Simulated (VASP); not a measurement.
# CoSi2 (Fm-3m) in VASP: notebook

CoSi2 is run at these levels: PBEsol; tasks: single point.

All numbers are computed with VASP 6.6.1; they aren't measurements. Logs are shortened: lines on timing, memory, paths and dates and some standing lists are left out, and cuts for length are marked.

## Step 1: The cell of the first run

It takes space group Fm-3m (No. 225, cubic). Conventional cell: a = 5.134 Å, b = 5.134 Å, c = 5.134 Å, α = 90.00°, β = 90.00°, γ = 90.00°. Co (site symmetry m-3m) has 8 Si at 2.22 Å within 2.9 Å. Si (site symmetry -43m) has 4 Co at 2.22 Å and 6 Si at 2.57 Å within 2.9 Å.

## Step 2: Single point, PBEsol

The input, INCAR:

```
SYSTEM = CoSi2
  PREC = Accurate
  ENCUT = 520
  EDIFF = 1E-6
  ISMEAR = 0
  SIGMA = 0.1
  LREAL = .False.
  LASPH = .True.
  NELM = 60
  ALGO = Normal
  ISIF = 2
  LWAVE = .False.
  LCHARG = .False.
  GGA = PS
  NBANDS = 16
```

The input, KPOINTS:

```
regular mesh
0
Gamma
  14 14 14
  0 0 0
```

The input, POSCAR:

```
CoSi2
1.0
    0.0000000000      2.5669328587      2.5669328587
    2.5669328587      0.0000000000      2.5669328587
    2.5669328587      2.5669328587      0.0000000000
Co Si
1 2
Direct
    0.0000000000      0.0000000000      0.0000000000
    0.2500000000      0.2500000000      0.2500000000
    0.7500000000      0.7500000000      0.7500000000
```

Potentials or basis: VASP PAW PBE potentials, release 64 (Co, Si).

On the command line:

```sh
$ cat potpaw_PBE.64/Co/POTCAR potpaw_PBE.64/Si/POTCAR > POTCAR
$ mpirun -np 1 vasp_std > vasp.out
```

OUTCAR:

```text
SYSTEM = CoSi2
   PREC = Accurate
   ENCUT = 520
   EDIFF = 1E-6
   ISMEAR = 0
   LREAL = .False.
   LASPH = .True.
   NELM = 60
   ISIF = 2
   GGA = PS

 ion  position               nearest neighbor table
   1  0.000  0.000  0.000-   2 2.22   3 2.22   3 2.22   3 2.22   3 2.22   2 2.22   2 2.22   2 2.22

   2  0.250  0.250  0.250-   1 2.22   1 2.22   1 2.22   1 2.22   3 2.57   3 2.57   3 2.57   3 2.57
                             3 2.57   3 2.57
   3  0.750  0.750  0.750-   1 2.22   1 2.22   1 2.22   1 2.22   2 2.57   2 2.57   2 2.57   2 2.57
                             2 2.57   2 2.57

  LATTYP: Found a face centered cubic cell.
 ALAT       =     5.1338657174

  Lattice vectors:

 A1 = (   0.0000000000,   2.5669328587,   2.5669328587)
 A2 = (   2.5669328587,   0.0000000000,   2.5669328587)
 A3 = (   2.5669328587,   2.5669328587,   0.0000000000)

Analysis of symmetry for initial positions (statically):
=====================================================================
 Subroutine PRICEL returns:
 Original cell was already a primitive cell.

 Routine SETGRP: Setting up the symmetry group for a
 face centered cubic supercell.

 Subroutine GETGRP returns: Found 48 space group operations
 (whereof 48 operations were pure point group operations)
 out of a pool of 48 trial point group operations.

The static configuration has the point symmetry O_h .

Analysis of symmetry for dynamics (positions and initial velocities):
=====================================================================
 Subroutine PRICEL returns:
 Original cell was already a primitive cell.

 Routine SETGRP: Setting up the symmetry group for a
 face centered cubic supercell.

 Subroutine GETGRP returns: Found 48 space group operations
 (whereof 48 operations were pure point group operations)
 out of a pool of 48 trial point group operations.

The dynamic configuration has the point symmetry O_h .

 Subroutine INISYM returns: Found 48 space group operations
 (whereof 48 operations are pure point group operations),
 and found     1 'primitive' translations

----------------------------------------------------------------------------------------

                                     Primitive cell

  volume of cell :      33.8278

  direct lattice vectors                    reciprocal lattice vectors
     0.000000000  2.566932859  2.566932859    -0.194784993  0.194784993  0.194784993
[... 89 lines left out ...]
   LREAL  =      F    real-space projection
   EDIFFG = 0.1E-04   stopping-criterion for IOM
   NSW    =      0    number of steps for IOM
   IBRION =     -1    ionic relax: 0-MD 1-quasi-New 2-CG
   NFREE  =      0    steps in history (QN), initial steepest desc. (CG)
   ISIF   =      2    stress and relaxation
   ISYM   =      2    0-nonsym 1-usesym 2-fastsym
   POTIM  = 0.5000    time-step for ionic-motion
   TEBEG  =    0.0;   TEEND  =   0.0 temperature during run
   PSTRESS=    0.0 pullay stress
   NELECT =      17.0000    total number of electrons
   NUPDOWN=      -1.0000    fix difference up-down
   EMIN   =  10.00;   EMAX   =-10.00  energy-range for DOS
   EFERMI =   0.00;   METHOD = LEGACY
   ISMEAR =     0;   SIGMA  =   0.10  broadening in eV -4-tet -1-fermi 0-gaus
   EFERMI_NEDOS =   21; number of points for ismear=-14 and -15
   IALGO  =     38    algorithm
   IMIX   =      4    mixing-type and parameters
     AMIX     =   0.40;   BMIX     =  1.00
     AMIX_MAG =   1.60;   BMIX_MAG =  1.00
  volume/ion in A,a.u.               =      11.28        76.09
  Fermi-wavevector in a.u.,A,eV,Ry     =   1.301567  2.459606 23.049323  1.694077
  Thomas-Fermi vector in A             =   2.432692
   LORBIT       =      0    0 simple, 1 ext, 2 COOP (PROOUT), +10 PAW based schemes
   GGA     = PS    functional components
   LHFCALC =     F    Hartree Fock is set to
   AEXX    =    0.0000 exact exchange contribution
   IVDW    =     0    specifies the selected vdW correction
   LEPSILON=     F    determine dielectric tensor
   LRPA    =     F    only Hartree local field effects (RPA)
 non-spin polarized calculation
 Gauss-broadening in eV      SIGMA  =   0.10
  energy-cutoff  :      520.00
  volume of cell :       33.83
 maximum number of plane-waves:       941
   NGX = 13   NGY = 13   NGZ = 13

 number of electron      16.9999994 magnetization

 Free energy of the ion-electron system (eV)
  ---------------------------------------------------
  ext. energy  EPLUGINS =         0.00000000
  ---------------------------------------------------
  free energy    TOTEN  =       -20.72041929 eV

  energy without entropy =      -20.71553900  energy(sigma->0) =      -20.71797915

 E-fermi :  11.8246     XC(G=0): -12.4475

 val. band max:       11.8147109395   @ k =   0.3571   0.0714   0.0000
 cond. band min:      11.8410351606   @ k =   0.4286   0.2143   0.0714
 fundamental gap:      0.0263242211
 Fermi energy:        11.8246099556

 k-point     1 :       0.0000    0.0000    0.0000
  band No.  band energies     occupation
      1      -2.3386      2.00000
      2       7.1155      2.00000
      3       7.1155      2.00000
      4       7.1155      2.00000
      5       9.4333      2.00000
      6       9.4333      2.00000
[... 433 lines left out ...]
      3       7.2943      2.00000
      4       7.3546      2.00000
      5       8.5417      2.00000
      6       9.6592      2.00000
[... 8 lines left out ...]
     15      20.6742      0.00000
     16      21.1529      0.00000

 [... further k-points ...]

------------------------ aborting loop because EDIFF is reached ----------------------------------------

  FORCE on cell =-STRESS in cart. coord.  units (eV):
  Direction    XX          YY          ZZ          XY          YZ          ZX
  --------------------------------------------------------------------------------------
  -------------------------------------------------------------------------------------
  Total        5.3253389      5.3253389      5.3253389      0.0000000      0.0000000      0.0000000
  in kB      252.2227812    252.2227812    252.2227812      0.0000000      0.0000000      0.0000000
  external PRESSURE =     252.2227812 kB  Pullay stress =       0.0000000 kB

 VOLUME and BASIS-vectors are now :
 -----------------------------------------------------------------------------
  energy-cutoff  :      520.00
  volume of cell :       33.83
      direct lattice vectors                 reciprocal lattice vectors
     0.000000000  2.566932859  2.566932859    -0.194784993  0.194784993  0.194784993
     2.566932859  0.000000000  2.566932859     0.194784993 -0.194784993  0.194784993
     2.566932859  2.566932859  0.000000000     0.194784993  0.194784993 -0.194784993

 POSITION                                       TOTAL-FORCE (eV/Angst)
 -----------------------------------------------------------------------------------
      0.00000      0.00000      0.00000         0.000000     -0.000000     -0.000000
      1.28347      1.28347      1.28347        -0.000000     -0.000000     -0.000000
      3.85040      3.85040      3.85040         0.000000      0.000000      0.000000
 -----------------------------------------------------------------------------------
    total drift:                               -0.000000     -0.000000      0.000000

  FREE ENERGIE OF THE ION-ELECTRON SYSTEM (eV)
  ---------------------------------------------------
  free  energy   TOTEN  =       -20.7204192941 eV

  energy  without entropy=      -20.7155389964  energy(sigma->0) =      -20.71797915
```

OSZICAR:

```text
N       E                     dE             d eps       ncg     rms          rms(c)
DAV:   1     0.623958964468E+02    0.62396E+02   -0.69106E+03  3360   0.104E+03
DAV:   2    -0.190273125063E+02   -0.81423E+02   -0.72952E+02  3688   0.209E+02
DAV:   3    -0.222680005642E+02   -0.32407E+01   -0.31925E+01  4376   0.462E+01
DAV:   4    -0.223218646987E+02   -0.53864E-01   -0.53840E-01  3984   0.574E+00
DAV:   5    -0.223235723642E+02   -0.17077E-02   -0.17076E-02  4360   0.103E+00    0.170E+01
DAV:   6    -0.247557247792E+02   -0.24322E+01   -0.22260E+01  3640   0.101E+02    0.149E+01
DAV:   7    -0.208068946280E+02    0.39488E+01   -0.10127E+01  4224   0.793E+01    0.441E+00
DAV:   8    -0.207475443829E+02    0.59350E-01   -0.54993E-01  3640   0.447E+00    0.172E+00
DAV:   9    -0.207206250195E+02    0.26919E-01   -0.74233E-02  4160   0.536E+00    0.500E-01
DAV:  10    -0.207208988150E+02   -0.27380E-03   -0.79966E-03  4552   0.153E+00    0.240E-01
DAV:  11    -0.207204103011E+02    0.48851E-03   -0.15414E-03  4176   0.806E-01    0.328E-02
DAV:  12    -0.207204209719E+02   -0.10671E-04   -0.80781E-05  3824   0.655E-02    0.137E-02
DAV:  13    -0.207204190629E+02    0.19090E-05   -0.48899E-06  4568   0.390E-02    0.462E-03
DAV:  14    -0.207204192941E+02   -0.23116E-06   -0.33592E-07  2056   0.583E-03
   1 F= -.20720419E+02 E0= -.20717979E+02  d E =-.488030E-02
```

stdout:

```text
POSCAR found type information on POSCAR CoSi
 POSCAR found :  2 types and       3 ions
 scaLAPACK will be used
 -----------------------------------------------------------------------------
|                                                                             |
|                                                                             |
|     You enforced a specific xc type in the INCAR file but a different       |
|     I HOPE YOU KNOW WHAT YOU ARE DOING!                                     |
|                                                                             |
 -----------------------------------------------------------------------------

 LDA part: xc-table for (Slater+PW92), standard interpolation
 POSCAR, INCAR and KPOINTS ok, starting setup
 FFT: planning ... GRIDC
 FFT: planning ... GRID_SOFT
 FFT: planning ... GRID
 WAVECAR not read
 entering main loop
```

Wall time 44 s (1 thread of Intel Xeon Platinum 8488C (Sapphire Rapids), shared host); peak memory 0.19 GiB.

Results:

```yaml
Free_energy: -20.7204 eV
Pressure: 25.2 GPa
Band_gap_on_the_k_mesh: zero (an odd number of electrons rules out a gap without spin polarisation)
```

Levels at points of the mesh, in eV from the Fermi level:
```
           k point  band 6  band 7  band 8  band 9  band 10  band 11  band 12  band 13
(0.00, 0.00, 0.00)   -2.39    2.11    3.42    3.42     3.42     3.95     3.95     3.95
(0.50, 0.00, 0.00)   -2.03   -2.03   -0.54   -0.54     3.04     3.80     3.80     5.51
(0.50, 0.50, 0.00)   -2.37   -2.37   -2.34   -1.67     2.13     2.92     8.70    10.92
```

Caveat: the cell stands under pressure; the PAW data sets were made with another functional, which shifts forces and pressure a little; the run has no spin polarisation. Spin polarisation is off, so any magnetic state and its effect on volume and gap are missing.

## Step 3: Single point, PBEsol

This run uses another cell than the first one, of 11.83 Å³/atom.

The input, INCAR:

```
PREC = Accurate
ENCUT = 520
EDIFF = 1E-6
ISMEAR = 0
SIGMA = 0.1
LREAL = False
LASPH = True
NELM = 100
ALGO = Normal
ISIF = 2
LWAVE = False
LCHARG = True
GGA = PS
LELF = True
LVHAR = True
NBANDS = 16
```

The input, KPOINTS:

```
Automatic mesh
0
Gamma
  14 14 14
```

The input, POSCAR:

```
CoSi2
1.0
    0.0000000000      2.6082112821      2.6082112821
    2.6082112821      0.0000000000      2.6082112821
    2.6082112821      2.6082112821      0.0000000000
Co Si
1 2
Direct
    0.0000000000      0.0000000000      0.0000000000
    0.2500000000      0.2500000000      0.2500000000
    0.7500000000      0.7500000000      0.7500000000
```

Potentials or basis: VASP PAW PBE potentials, release 64 (Co, Si).

On the command line:

```sh
$ cat potpaw_PBE.64/Co/POTCAR potpaw_PBE.64/Si/POTCAR > POTCAR
$ mpirun -np 1 vasp_std > vasp.out
```

OUTCAR:

```text
PREC = Accurate
   ENCUT = 520
   EDIFF = 1E-6
   ISMEAR = 0
   LREAL = False
   LASPH = True
   NELM = 100
   ISIF = 2
   GGA = PS

 ion  position               nearest neighbor table
   1  0.000  0.000  0.000-   3 2.26   3 2.26   3 2.26   2 2.26   3 2.26   2 2.26   2 2.26   2 2.26

   2  0.250  0.250  0.250-   1 2.26   1 2.26   1 2.26   1 2.26   3 2.61   3 2.61   3 2.61   3 2.61
                             3 2.61   3 2.61
   3  0.750  0.750  0.750-   1 2.26   1 2.26   1 2.26   1 2.26   2 2.61   2 2.61   2 2.61   2 2.61
                             2 2.61   2 2.61

  LATTYP: Found a face centered cubic cell.
 ALAT       =     5.2164225642

  Lattice vectors:

 A1 = (   0.0000000000,   2.6082112821,   2.6082112821)
 A2 = (   2.6082112821,   0.0000000000,   2.6082112821)
 A3 = (   2.6082112821,   2.6082112821,   0.0000000000)

Analysis of symmetry for initial positions (statically):
=====================================================================
 Subroutine PRICEL returns:
 Original cell was already a primitive cell.

 Routine SETGRP: Setting up the symmetry group for a
 face centered cubic supercell.

 Subroutine GETGRP returns: Found 48 space group operations
 (whereof 48 operations were pure point group operations)
 out of a pool of 48 trial point group operations.

The static configuration has the point symmetry O_h .

Analysis of symmetry for dynamics (positions and initial velocities):
=====================================================================
 Subroutine PRICEL returns:
 Original cell was already a primitive cell.

 Routine SETGRP: Setting up the symmetry group for a
 face centered cubic supercell.

 Subroutine GETGRP returns: Found 48 space group operations
 (whereof 48 operations were pure point group operations)
 out of a pool of 48 trial point group operations.

The dynamic configuration has the point symmetry O_h .

 Subroutine INISYM returns: Found 48 space group operations
 (whereof 48 operations are pure point group operations),
 and found     1 'primitive' translations

[... 117 lines left out ...]
  volume/ion in A,a.u.               =      11.83        79.82
  Fermi-wavevector in a.u.,A,eV,Ry     =   1.280968  2.420679 22.325524  1.640880
  Thomas-Fermi vector in A             =   2.413365
   LORBIT       =      0    0 simple, 1 ext, 2 COOP (PROOUT), +10 PAW based schemes
   GGA     = PS    functional components
   LHFCALC =     F    Hartree Fock is set to
   AEXX    =    0.0000 exact exchange contribution
   IVDW    =     0    specifies the selected vdW correction
   LEPSILON=     F    determine dielectric tensor
   LRPA    =     F    only Hartree local field effects (RPA)
 non-spin polarized calculation
 Gauss-broadening in eV      SIGMA  =   0.10
  energy-cutoff  :      520.00
  volume of cell :       35.49
 maximum number of plane-waves:       982
   NGX = 13   NGY = 13   NGZ = 13

 number of electron      17.0000003 magnetization

 Free energy of the ion-electron system (eV)
  ---------------------------------------------------
  ext. energy  EPLUGINS =         0.00000000
  ---------------------------------------------------
  free energy    TOTEN  =       -20.91147654 eV

  energy without entropy =      -20.90649601  energy(sigma->0) =      -20.90898627

 E-fermi :  11.1188     XC(G=0): -12.2219

 val. band max:       11.1177952979   @ k =   0.3571   0.0714   0.0000
 cond. band min:      11.1270944819   @ k =   0.4286   0.2143   0.0714
 fundamental gap:      0.0092991840
 Fermi energy:        11.1188377143

 k-point     1 :       0.0000    0.0000    0.0000
  band No.  band energies     occupation
      1      -2.6477      2.00000
      2       6.6495      2.00000
      3       6.6495      2.00000
      4       6.6495      2.00000
      5       8.9163      2.00000
      6       8.9163      2.00000
[... 433 lines left out ...]
      3       6.8118      2.00000
      4       6.8780      2.00000
      5       8.0479      2.00000
      6       9.1224      2.00000
[... 8 lines left out ...]
     15      19.7571      0.00000
     16      20.1363      0.00000

 [... further k-points ...]

------------------------ aborting loop because EDIFF is reached ----------------------------------------

  FORCE on cell =-STRESS in cart. coord.  units (eV):
  Direction    XX          YY          ZZ          XY          YZ          ZX
  --------------------------------------------------------------------------------------
  -------------------------------------------------------------------------------------
  Total        2.6947656      2.6947656      2.6947656      0.0000000      0.0000000     -0.0000000
  in kB      121.6671313    121.6671313    121.6671313      0.0000000      0.0000000     -0.0000000
  external PRESSURE =     121.6671313 kB  Pullay stress =       0.0000000 kB

 VOLUME and BASIS-vectors are now :
 -----------------------------------------------------------------------------
  energy-cutoff  :      520.00
  volume of cell :       35.49
      direct lattice vectors                 reciprocal lattice vectors
     0.000000000  2.608211282  2.608211282    -0.191702261  0.191702261  0.191702261
     2.608211282  0.000000000  2.608211282     0.191702261 -0.191702261  0.191702261
     2.608211282  2.608211282  0.000000000     0.191702261  0.191702261 -0.191702261

 POSITION                                       TOTAL-FORCE (eV/Angst)
 -----------------------------------------------------------------------------------
      0.00000      0.00000      0.00000         0.000000      0.000000     -0.000000
      1.30411      1.30411      1.30411        -0.000000     -0.000000      0.000000
      3.91232      3.91232      3.91232         0.000000     -0.000000     -0.000000
 -----------------------------------------------------------------------------------
    total drift:                               -0.000000     -0.000000      0.000000

  FREE ENERGIE OF THE ION-ELECTRON SYSTEM (eV)
  ---------------------------------------------------
  free  energy   TOTEN  =       -20.9114765370 eV

  energy  without entropy=      -20.9064960118  energy(sigma->0) =      -20.90898627
```

It took 39 s on 1 thread of Intel Xeon Platinum 8488C (Sapphire Rapids), shared host; peak memory 0.19 GiB.

Results:

| Quantity | Value |
| --- | --- |
| Free energy | -20.9115 eV |
| Pressure | 12.2 GPa |
| Band gap on the k mesh | zero (an odd number of electrons rules out a gap without spin polarisation) |

Levels at points of the mesh, in eV from the Fermi level:
| k point | band 5 | band 6 | band 7 | band 8 | band 9 | band 10 | band 11 | band 12 | band 13 | band 14 |
| --- | --- | --- | --- | --- | --- | --- | --- | --- | --- | --- |
| (0.00, 0.00, 0.00) | -2.20 | -2.20 | 1.59 | 3.42 | 3.42 | 3.42 | 3.74 | 3.74 | 3.74 | 6.00 |
| (0.50, 0.00, 0.00) | -2.40 | -1.88 | -1.88 | -0.52 | -0.52 | 2.89 | 3.65 | 3.65 | 5.05 | 10.71 |
| (0.50, 0.50, 0.00) | -3.90 | -2.22 | -2.22 | -2.18 | -1.54 | 1.91 | 2.90 | 8.65 | 10.40 | 10.40 |

Caveat: the cell stands under pressure; the PAW data sets were made with another functional, which shifts forces and pressure a little; the run has no spin polarisation. Spin polarisation is off, so any magnetic state and its effect on volume and gap are missing.

[end of part 1 of 2]
